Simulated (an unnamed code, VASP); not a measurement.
## Two plane-wave programs on CuO2

```
Cu O
1.0
     2.25188    0.00000    0.00000
     0.00000    6.46766    0.00000
     0.00000    0.00000    7.12361
Cu O
1 2
Direct
  0.00000 0.50000 0.00000
  0.00000 0.50000 0.41472
  0.00000 0.50000 0.58528
```

Alike in both runs: functional PBEsol; k mesh 18 × 8 × 6; occupations gaussian, width 0.1 eV; no spin polarisation.

The unnamed code relaxed the structure, and its values are those at the end. VASP's run is a single point on that final structure, the one shown.

```csv
,VASP,unnamed code
version,VASP 6.6.1,unnamed code
potentials or method,"VASP PAW PBE potentials, release 64 (Cu, O)","scalar-relativistic, plane waves, PAW"
plane-wave cutoff (eV),600,420
valence electrons in the cell,23,31
```

The unnamed code gave:

- gap on the k mesh at the Fermi level (eV): none
- pressure (GPa): 0.0
- rms of the force components (eV/Å): 0.003

Q: What did VASP give for the same quantities?

A: gap on the k mesh at the Fermi level (eV): none; pressure (GPa): 0.8; rms of the force components (eV/Å): 0.625.

VASP's potentials were made for PBE, not for PBEsol. A gap of «none» marks a metal or a gap that the smearing closes. VASP's potentials hold 23 valence electrons a cell and the unnamed code's 31, so a difference there can come from the potentials and not from the codes.

Noted on VASP's run: the standard files for N, O and F lose accuracy on very short bonds.

Cost of the runs:

|  | unnamed code | VASP |
| --- | --- | --- |
| wall time | 13 min | not given |
| run on | 1 thread | 1 core |
| processor | Intel Xeon at 2.5 GHz (Skylake/Cascade Lake) | AMD EPYC 9755 |
| launch command | `dft run input.yaml --threads 1 --pin off --max-ram 2560MiB --backend cpu --events-out ev --progress --plain --runs-dir out` | `mpirun -np 1 vasp_std > vasp.out` |

Each time is that of a single run on a host shared with other jobs, which can slow it. The unnamed code's time covers its whole relaxation, of 14 steps. The unnamed code was a development build. These times show the scale of the cost.
